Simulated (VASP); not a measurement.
# B2C3 (P-3m1) in VASP: further runs

The runs below take B2C3 through single point, relaxation of cell and atoms, with PBE.

Program: VASP 6.6.1. These are calculated values, not measurements. Logs are shortened: lines on timing, memory, paths and dates and some standing lists are left out, and cuts for length are marked.

**1. The cell of the first run**

Symmetry: P-3m1, No. 164, trigonal system. Conventional cell: a = 2.958 Å, b = 2.958 Å, c = 4.602 Å, α = 90.00°, β = 90.00°, γ = 120.00°. Within 2.4 Å of B (site symmetry 3m) lie 7 C at 1.78 to 2.05 Å. C (site symmetry -3m) has 6 B at 2.05 Å and 6 C at 2.36 Å within 2.7 Å. C (site symmetry 3m) has 4 B at 1.78 to 1.84 Å and 6 C at 2.17 to 2.36 Å within 2.4 Å.

**2. Single point, PBE, collinear spin**

Input file INCAR:

```
SYSTEM = B2C3
ALGO     = Normal         ! electronic algorithm
EDIFF    = 1E-6           ! SCF threshold, eV
ENCUT    = 600            ! plane-wave cutoff, eV
GGA      = PE             ! functional
GGA_COMPAT= .FALSE.      
ISIF     = 2              ! what is computed and relaxed
ISMEAR   = 0              ! smearing method
ISPIN    = 2              ! spin polarisation
LASPH    = .TRUE.         ! aspherical terms in the spheres
LCHARG   = .FALSE.        ! write CHGCAR
LORBIT   = 11             ! projections on sites
LREAL    = .FALSE.        ! projectors in reciprocal space
LWAVE    = .FALSE.        ! write WAVECAR
MAGMOM   = 0 0 1 1 1      ! initial moments
NBANDS   = 21             ! bands
NELM     = 200            ! most SCF steps
PREC     = Accurate       ! precision mode
SIGMA    = 0.1            ! smearing width, eV
```

Input file KPOINTS:

```
k-points
0
G
  6 6 4
  0 0 0
```

Input file POSCAR:

```
B2C3
1.0
    2.9578140162      0.0000000000      0.0000000000
   -1.4789070081      2.5615420777      0.0000000000
    0.0000000000      0.0000000000      4.6018781520
B C
2 3
Direct
    0.3333333333      0.6666666667      0.2450000000
    0.6666666667      0.3333333333      0.7550000000
    0.0000000000      0.0000000000      0.0000000000
    0.3333333333      0.6666666667      0.6450000000
    0.6666666667      0.3333333333      0.3550000000
```

Potentials or basis: VASP PAW PBE potentials, release 64 (B, C).

On the command line:

```bash
> cat potpaw_PBE.64/B/POTCAR potpaw_PBE.64/C/POTCAR > POTCAR
> mpirun -np 1 vasp_std > vasp.out
```

OUTCAR:

```text
SYSTEM = B2C3
   EDIFF = 1E-6
   ENCUT = 600
   GGA = PE
   ISIF = 2
   ISMEAR = 0
   ISPIN = 2
   LASPH = .TRUE.
   LORBIT = 11
   LREAL = .FALSE.
   NELM = 200
   PREC = Accurate

 ion  position               nearest neighbor table
   1  0.333  0.667  0.245-   5 1.78   5 1.78   5 1.78   4 1.84   3 2.05   3 2.05   3 2.05
   2  0.667  0.333  0.755-   4 1.78   4 1.78   4 1.78   5 1.84   3 2.05   3 2.05   3 2.05
   3  0.000  0.000  0.000-   1 2.05   2 2.05   2 2.05   1 2.05   2 2.05   1 2.05
   4  0.333  0.667  0.645-   2 1.78   2 1.78   2 1.78   1 1.84
   5  0.667  0.333  0.355-   1 1.78   1 1.78   1 1.78   2 1.84

  LATTYP: Found a hexagonal cell.
 ALAT       =     2.9578140162
 C/A-ratio  =     1.5558375634

  Lattice vectors:

 A1 = (   2.9578140162,   0.0000000000,   0.0000000000)
 A2 = (  -1.4789070081,   2.5615420777,   0.0000000000)
 A3 = (   0.0000000000,   0.0000000000,   4.6018781520)

Analysis of symmetry for initial positions (statically):
=====================================================================
 Subroutine PRICEL returns:
 Original cell was already a primitive cell.

 Routine SETGRP: Setting up the symmetry group for a
 hexagonal supercell.

 Subroutine GETGRP returns: Found 12 space group operations
 (whereof 12 operations were pure point group operations)
 out of a pool of 24 trial point group operations.

The static configuration has the point symmetry D_3d.

Analysis of symmetry for dynamics (positions and initial velocities):
=====================================================================
 Subroutine PRICEL returns:
 Original cell was already a primitive cell.

 Routine SETGRP: Setting up the symmetry group for a
 hexagonal supercell.

 Subroutine GETGRP returns: Found 12 space group operations
 (whereof 12 operations were pure point group operations)
 out of a pool of 24 trial point group operations.

The dynamic configuration has the point symmetry D_3d.

Analysis of structural, dynamic, and magnetic symmetry:
=====================================================================
 Subroutine PRICEL returns:
 Original cell was already a primitive cell.

 Routine SETGRP: Setting up the symmetry group for a
 hexagonal supercell.

 Subroutine GETGRP returns: Found 12 space group operations
 (whereof 12 operations were pure point group operations)
 out of a pool of 24 trial point group operations.

The overall configuration has the point symmetry D_3d.

 Subroutine INISYM returns: Found 12 space group operations
 (whereof 12 operations are pure point group operations),
 and found     1 'primitive' translations

----------------------------------------------------------------------------------------

                                     Primitive cell

  volume of cell :      34.8664

  direct lattice vectors                    reciprocal lattice vectors
     2.957814016  0.000000000  0.000000000     0.338087518  0.195194920  0.000000000
    -1.478907008  2.561542078  0.000000000     0.000000000  0.390389839  0.000000000
     0.000000000  0.000000000  4.601878152     0.000000000  0.000000000  0.217302581

  length of vectors
     2.957814016  2.957814016  4.601878152     0.390389839  0.390389839  0.217302581

  position of ions in fractional coordinates (direct lattice)
     0.333333333  0.666666667  0.245000000
     0.666666667  0.333333333  0.755000000
     0.000000000  0.000000000  0.000000000
     0.333333333  0.666666667  0.645000000
     0.666666667  0.333333333  0.355000000

  ion indices of the primitive-cell ions
   primitive index   ion index
                 1           1
                 2           2
                 3           3
                 4           4
                 5           5

----------------------------------------------------------------------------------------

 KPOINTS: k-points

Automatic generation of k-mesh.
 Grid dimensions read from file:
 generate k-points for:    6    6    4

 Generating k-lattice:

  Cartesian coordinates                     Fractional coordinates (reciprocal lattice)
     0.056347920  0.032532487  0.000000000     0.166666667 -0.000000000  0.000000000
     0.000000000  0.065064973  0.000000000     0.000000000  0.166666667  0.000000000
     0.000000000  0.000000000  0.054325645     0.000000000  0.000000000  0.250000000

  Length of vectors
     0.065064973  0.065064973  0.054325645

  Shift w.r.t. Gamma in fractional coordinates (k-lattice)
     0.000000000  0.000000000  0.000000000

 Subroutine IBZKPT returns following result:
 ===========================================

 Found     24 irreducible k-points:

 Following reciprocal coordinates:
            Coordinates               Weight
  0.000000  0.000000  0.000000      1.000000
  0.166667  0.000000  0.000000      6.000000
  0.333333  0.000000  0.000000      6.000000
  0.500000  0.000000  0.000000      3.000000
  0.166667  0.166667  0.000000      6.000000
  0.333333  0.166667  0.000000     12.000000
[... 74 lines left out ...]
 cond. band min:       7.7557064992   @ k =   0.1667   0.1667   0.2500
 fundamental gap:      0.0194305523
 Fermi energy:         7.7377050867

 spin component 1

 k-point     1 :       0.0000    0.0000    0.0000
  band No.  band energies     occupation
      1     -10.7178      1.00000
      2      -5.0741      1.00000
      3      -4.7753      1.00000
      4       4.3316      1.00000
      5       4.3316      1.00000
      6       7.0803      1.00000
[... 13 lines left out ...]
     20      18.7926      0.00000
     21      22.3835      0.00000

 k-point     2 :       0.1667    0.0000    0.0000
  band No.  band energies     occupation
      1     -10.2190      1.00000
      2      -4.6125      1.00000
      3      -4.3357      1.00000
      4       1.4641      1.00000
      5       3.1267      1.00000
      6       5.0743      1.00000
[... 13 lines left out ...]
     20      19.6399      0.00000
     21      22.6872      0.00000
[... 486 lines left out ...]
      4      -1.8732      1.00000
      5       0.3095      1.00000
      6       0.7825      1.00000
[... 13 lines left out ...]
     20      21.4298      0.00000
     21      23.4650      0.00000

 k-point    24 :       0.3333    0.3333    0.5000
  band No.  band energies     occupation
      1      -4.9247      1.00000
      2      -4.9247      1.00000
      3      -3.4387      1.00000
      4      -1.8591      1.00000
      5      -1.8591      1.00000
      6      -1.3486      1.00000
[... 13 lines left out ...]
     20      21.1556      0.00000
     21      22.9475      0.00000
 Fermi energy:         7.7377050867

 spin component 2

 k-point     1 :       0.0000    0.0000    0.0000
  band No.  band energies     occupation
      1     -10.7178      1.00000
      2      -5.0741      1.00000
      3      -4.7752      1.00000
      4       4.3316      1.00000
      5       4.3316      1.00000
      6       7.0804      1.00000
[... 13 lines left out ...]
     20      18.7926      0.00000
     21      22.3836      0.00000

 k-point     2 :       0.1667    0.0000    0.0000
  band No.  band energies     occupation
      1     -10.2189      1.00000
      2      -4.6124      1.00000
      3      -4.3357      1.00000
      4       1.4641      1.00000
      5       3.1268      1.00000
      6       5.0744      1.00000
[... 13 lines left out ...]
     20      19.6399      0.00000
     21      22.6872      0.00000
[... 487 lines left out ...]
      5       0.3095      1.00000
      6       0.7826      1.00000
[... 13 lines left out ...]
     20      21.4298      0.00000
     21      23.4651      0.00000

 k-point    24 :       0.3333    0.3333    0.5000
  band No.  band energies     occupation
      1      -4.9246      1.00000
      2      -4.9246      1.00000
      3      -3.4386      1.00000
      4      -1.8591      1.00000
      5      -1.8591      1.00000
      6      -1.3486      1.00000
[... 13 lines left out ...]
     20      21.1556      0.00000
     21      22.9475      0.00000

------------------------ aborting loop because EDIFF is reached ----------------------------------------

  FORCE on cell =-STRESS in cart. coord.  units (eV):
  Direction    XX          YY          ZZ          XY          YZ          ZX
  --------------------------------------------------------------------------------------
  -------------------------------------------------------------------------------------
  Total       -8.1801293     -8.1801293      5.6978790      0.0000000     -0.0000000      0.0000000
  in kB     -375.8921679   -375.8921679    261.8281483      0.0000000     -0.0000000      0.0000000
  external PRESSURE =    -163.3187292 kB  Pullay stress =       0.0000000 kB

 VOLUME and BASIS-vectors are now :
 -----------------------------------------------------------------------------
  energy-cutoff  :      600.00
  volume of cell :       34.87
      direct lattice vectors                 reciprocal lattice vectors
     2.957814016  0.000000000  0.000000000     0.338087518  0.195194920  0.000000000
    -1.478907008  2.561542078  0.000000000     0.000000000  0.390389839  0.000000000
     0.000000000  0.000000000  4.601878152     0.000000000  0.000000000  0.217302581

 POSITION                                       TOTAL-FORCE (eV/Angst)
 -----------------------------------------------------------------------------------
     -0.00000      1.70769      1.12746        -0.000000     -0.000000      1.135183
      1.47891      0.85385      3.47442         0.000000      0.000000     -1.135183
      0.00000      0.00000      0.00000        -0.000000      0.000000      0.000000
     -0.00000      1.70769      2.96821         0.000000      0.000000      1.768692
      1.47891      0.85385      1.63367        -0.000000     -0.000000     -1.768692
 -----------------------------------------------------------------------------------
    total drift:                               -0.000000     -0.000000     -0.000000

  FREE ENERGIE OF THE ION-ELECTRON SYSTEM (eV)
  ---------------------------------------------------
  free  energy   TOTEN  =       -30.6261166954 eV

  energy  without entropy=      -30.6162382274  energy(sigma->0) =      -30.62117746

 total charge

# of ion       s       p       d       tot
------------------------------------------
    1        0.617   1.118   0.000   1.735
    2        0.617   1.118   0.000   1.735
    3        1.002   1.167   0.000   2.169
    4        0.921   1.356   0.000   2.277
    5        0.921   1.356   0.000   2.277
--------------------------------------------------
tot          4.078   6.116   0.000  10.194

 magnetization (x)

# of ion       s       p       d       tot
------------------------------------------
    1       -0.000  -0.000   0.000  -0.000
    2       -0.000  -0.000   0.000  -0.000
    3        0.000   0.000   0.000   0.000
    4        0.000   0.000   0.000   0.000
    5        0.000   0.000   0.000   0.000
--------------------------------------------------
tot          0.000   0.000   0.000   0.000
```

Wall time 34 s (1 thread of Intel Xeon 8481C, shared host); peak memory 0.18 GiB.

Results:

| Quantity | Value |
| --- | --- |
| Free energy | -30.6261 eV |
| Pressure | -16.3 GPa |
| Largest force | 1.769 eV/Å |
| Band gap on the k mesh | zero (filled and empty bands overlap) |
| Net moment | 0.00 μB per cell |
| Valence electrons inside the program's atomic spheres | B 1.74; C 2.17, 2.28 (each value once) |

Forces in eV/Å, atoms in the order of the input:
```
B    0.000  0.000  1.135
B    0.000  0.000 -1.135
C    0.000  0.000  0.000
C    0.000  0.000  1.769
C    0.000  0.000 -1.769
```

Stress tensor (GPa, compression positive):
```
-37.59   0.00   0.00
  0.00 -37.59   0.00
  0.00   0.00  26.18
```

Caveat: the k points lie up to 0.41 Å⁻¹ apart, too coarse for converged energies and pressures of a metal; forces of over 1 eV/Å act on the atoms, so gaps and moduli don't describe the material at rest.

**3. Relaxation of cell and atoms, PBE**

Input file INCAR:

```
SYSTEM = B2C3
ALGO = Normal
EDIFF = 1E-7
EDIFFG = -0.04
ENCUT = 600
GGA = PE
GGA_COMPAT = .FALSE.
IBRION = 2
ISIF = 3
ISMEAR = 0
LASPH = .TRUE.
LCHARG = .FALSE.
LREAL = .FALSE.
LWAVE = .FALSE.
NELM = 120
NELMIN = 4
NSW = 90
PREC = Accurate
SIGMA = 0.1
```

KPOINTS is that of step 2.

POSCAR is that of step 2.

Potentials or basis: VASP PAW PBE potentials, release 64 (B, C).

On the command line:

```bash
> cat potpaw_PBE.64/B/POTCAR potpaw_PBE.64/C/POTCAR > POTCAR
> mpirun -np 1 vasp_std > vasp.out
```

Run time: 3.2 min. Hardware: 1 thread of Intel Xeon (Emerald Rapids), shared host; peak memory 0.16 GiB.

It converged, with:

| Quantity | Value |
| --- | --- |
| Free energy | -33.8925 eV |
| Relaxed volume | 7.91 Å³/atom |
| Relaxed cell | a = 2.722 Å, b = 2.722 Å, c = 6.166 Å, α = 90.00°, β = 90.00°, γ = 120.00° |
| Space group after relaxing (to 0.1 Å) | P-3m1 (No. 164) |
| Energy gained by relaxing | 653.3 meV/atom |
| Ionic steps | 25 |
| Pressure after relaxing | 0.3 GPa |
| Largest force after relaxing | 0.024 eV/Å |
| Band gap on the k mesh | zero (bands 9 and 10 overlap by 1.55 eV) |

Forces in eV/Å, atoms in the order of the input:
```
B    0.000  0.000  0.013
B    0.000  0.000 -0.013
C    0.000  0.000  0.000
C    0.000  0.000 -0.024
C    0.000  0.000  0.024
```

Stress tensor (GPa, compression positive):
```
0.17 0.00 0.00
0.00 0.17 0.00
0.00 0.00 0.42
```

The path:
```tsv
step	energy change (eV)	largest force (eV/Å)	pressure (GPa)	volume (Å³)
1	0.0000	1.7687	-16.33	34.87
2	-1.4551	1.2297	19.19	31.21
3	-1.4890	1.0136	38.27	30.05
4	-2.3813	1.1798	34.26	32.25
5	-2.5819	0.9717	34.50	33.29
6	-2.6554	0.1516	35.27	35.28
7	-2.6220	1.6721	-22.46	44.82
8	-3.1110	0.8399	1.04	39.64
9	-3.1111	0.8252	1.59	39.55
10	-3.1961	0.3917	0.41	39.29
11	-3.2153	0.3891	-0.83	39.08
12	-3.2290	0.3104	-0.41	38.84
13	-3.2502	0.1240	0.85	38.11
14	-3.2502	0.1235	0.97	38.06
15	-3.2542	0.0860	-0.28	38.34
16	-3.2555	0.0486	-1.44	38.62
17	-3.2573	0.0357	-1.16	38.64
18	-3.2611	0.0539	-0.29	38.72
19	-3.2624	0.1172	1.52	38.87
20	-3.2629	0.0811	0.89	38.82
21	-3.2639	0.0704	0.64	38.95
22	-3.2657	0.0402	-0.07	39.34
23	-3.2640	0.0754	-1.50	40.12
24	-3.2659	0.0246	-0.41	39.53
25	-3.2664	0.0241	0.26	39.56
```

Final structure:
```
B C
1.0
     2.72198    0.00000    0.00000
    -1.36099    2.35730    0.00000
     0.00000    0.00000    6.16579
B C
2 3
Cartesian
  0.0000 1.5715 1.6675
  1.3610 0.7858 4.4983
  0.0000 0.0000 0.0000
  0.0000 1.5715 4.5201
  1.3610 0.7858 1.6457
```

Levels at points of the mesh, in eV from the Fermi level:
```csv
k point,band 5,band 6,band 7,band 8,band 9,band 10,band 11,band 12,band 13
"(0.00, 0.00, 0.00)",-1.34,-0.57,-0.57,-0.35,-0.35,1.87,1.87,5.00,10.03
"(0.50, 0.00, 0.00)",-5.84,-5.02,-3.91,-3.07,0.61,0.75,1.82,3.02,3.50
"(0.00, 0.00, 0.50)",-0.50,-0.50,-0.42,-0.42,1.15,1.86,1.86,3.87,8.89
"(0.50, 0.00, 0.50)",-5.25,-3.95,-3.76,-3.28,-1.27,-0.41,1.92,3.95,4.55
```

Caveat: the k points lie up to 0.44 Å⁻¹ apart in the final cell, too coarse for converged energies and pressures of a metal; a cell axis changed by over 15 % at a fixed basis, so the end point is rough.

**4. Single point, PBE**

This run uses another cell than the first one, of 8.57 Å³/atom.

Input file INCAR:

```
SYSTEM = B2C3
PREC = Accurate
ENCUT = 600
EDIFF = 1E-6
ISMEAR = 0
SIGMA = 0.1
LREAL = .FALSE.
LASPH = .TRUE.
NELM = 120
ALGO = Normal
ISIF = 2
LWAVE = .FALSE.
LCHARG = .FALSE.
GGA = PE
NBANDS = 17
GGA_COMPAT = .FALSE.
```

Input file KPOINTS:

```
regular mesh
0
G
  18 18 6
  0 0 0
```

Input file POSCAR:

```
B2C3
1.0
    2.7210086917      0.0000000000      0.0000000000
   -1.3605043458      2.3564626510      0.0000000000
    0.0000000000      0.0000000000      6.6815497259
B C
2 3
Direct
    0.3333333333      0.6666666667      0.2476286931
    0.6666666667      0.3333333333      0.7523713069
    0.0000000000      0.0000000000      0.0000000000
    0.3333333333      0.6666666667      0.7533947504
    0.6666666667      0.3333333333      0.2466052496
```

On the command line:

```bash
> cat potpaw_PBE.64/B/POTCAR potpaw_PBE.64/C/POTCAR > POTCAR
> mpirun -np 1 vasp_std > vasp.out
```

Wall time 2.3 min (1 thread of Intel Xeon (Emerald Rapids), shared host); peak memory 0.29 GiB.

The run converged. Its results:

```
Free energy            : -34.0142 eV
Pressure               : 0.0 GPa
Band gap on the k mesh : zero (bands 9 and 10 overlap by 0.91 eV)
```

Forces on the atoms (eV/Å):
```
B    0.000  0.000  0.002
B    0.000  0.000 -0.002
C    0.000  0.000  0.000
C    0.000  0.000 -0.003
C    0.000  0.000  0.003
```

Stress tensor (GPa, compression positive):
```
 0.02  0.00  0.00
 0.00  0.02  0.00
 0.00  0.00 -0.12
```

Levels at points of the mesh, in eV from the Fermi level:
| k point | band 6 | band 7 | band 8 | band 9 | band 10 | band 11 | band 12 | band 13 |
| --- | --- | --- | --- | --- | --- | --- | --- | --- |
| (0.00, 0.00, 0.00) | -0.41 | -0.41 | -0.31 | -0.31 | 1.93 | 1.93 | 4.80 | 8.88 |
| (0.50, 0.00, 0.00) | -4.58 | -3.77 | -3.05 | 0.29 | 0.44 | 1.95 | 3.30 | 3.75 |
| (0.00, 0.00, 0.50) | -0.38 | -0.34 | -0.34 | 0.58 | 1.93 | 1.93 | 3.76 | 9.09 |
| (0.50, 0.00, 0.50) | -4.16 | -3.73 | -3.10 | -0.66 | -0.02 | 1.98 | 3.85 | 4.36 |

Caveat: this functional lacks dispersion, which binds layers or chains, so the pressure and a relaxed spacing across them are unreliable.

**5. Overview**

```tsv
task	spin	cell	k mesh	gap on the mesh (eV)	pressure (GPa)	largest force (eV/Å)
single point	collinear	a = 2.958, b = 2.958, c = 4.602 Å, angles 90.0, 90.0, 120.0°, 5 atoms, atomic positions A	6 × 6 × 4	none	-16.3	1.77
relaxation of cell and atoms	off	relaxed from a = 2.958, b = 2.958, c = 4.602 Å, angles 90.0, 90.0, 120.0°, 5 atoms, atomic positions A	6 × 6 × 4	none	0.3	0.02
single point	off	a = 2.721, b = 2.721, c = 6.682 Å, angles 90.0, 90.0, 120.0°, 5 atoms, atomic positions B	18 × 18 × 6	none	0.0	-
```

Alike in all rows: level PBE; potentials or basis VASP PAW PBE potentials, release 64 (B, C); cutoff (eV) 600; smearing gaussian 0.1 eV.

Caveats: some runs use coarse meshes; forces of over 1 eV/Å act on the atoms, so gaps and moduli don't describe the material at rest (at least some runs); a cell axis changed by over 15 % at a fixed basis, so the end point is rough (at least some runs); this functional lacks dispersion, which binds layers or chains, so the pressure and a relaxed spacing across them are unreliable (at least some runs).

Total energies depend on the potentials used, so only differences within one code and one set of settings carry meaning.

The gap in the log of VASP goes by the Fermi energy; the results here count the filled bands.